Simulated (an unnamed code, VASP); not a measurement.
## SiC in VASP and in the unnamed code

```
CELL_PARAMETERS angstrom
3.07881 0.00000 0.00000
-1.53941 2.66633 0.00000
0.00000 0.00000 20.13868
ATOMIC_POSITIONS crystal
Si 0.33333 0.66667 0.87519
Si 0.33333 0.66667 0.62499
Si 0.00000 0.00000 0.00010
Si 0.66667 0.33333 0.75011
Si 0.66667 0.33333 0.37519
Si 0.33333 0.66667 0.25011
Si 0.00000 0.00000 0.50010
Si 0.66667 0.33333 0.12499
C 0.33333 0.66667 0.34412
C 0.66667 0.33333 0.21872
C 0.66667 0.33333 0.84412
C 0.00000 0.00000 0.59385
C 0.33333 0.66667 0.96892
C 0.00000 0.00000 0.09385
C 0.33333 0.66667 0.71872
C 0.66667 0.33333 0.46892
```

Alike in both runs: task single point; functional PBE; k mesh 12 × 12 × 2; occupations fermi-dirac, width 0.02 eV; no spin polarisation.

|  | VASP | unnamed code |
| --- | --- | --- |
| version | VASP 6.6.1 | unnamed code |
| potentials or method | VASP PAW PBE potentials, release 64 (Si, C) | plane waves, PAW |
| plane-wave cutoff (eV) | 520 | 420 |
| valence electrons in the cell | 64 | 64 |

```csv
,VASP,unnamed code,unnamed code less VASP
gap on the k mesh at the Fermi level (eV),1.77,1.77,+0.002
pressure (GPa),3.5,3.5,+0.04
"traceless stress, the component that is largest in VASP (GPa)",-0.10,-0.07,+0.026
rms of the force components (eV/Å),0.005,0.002,-0.0027
```

Atom by atom the forces differ by 0.003 eV/Å (rms over components).

Time and hardware:

- unnamed code: 29 s of wall time on 1 NVIDIA H100 GPU, with 2 threads of an AMD EPYC 7R13 (Zen 3).

Each time is that of a single run on a host shared with other jobs, which can slow it. A run may also have computed things that aren't shown. The unnamed code was a development build.
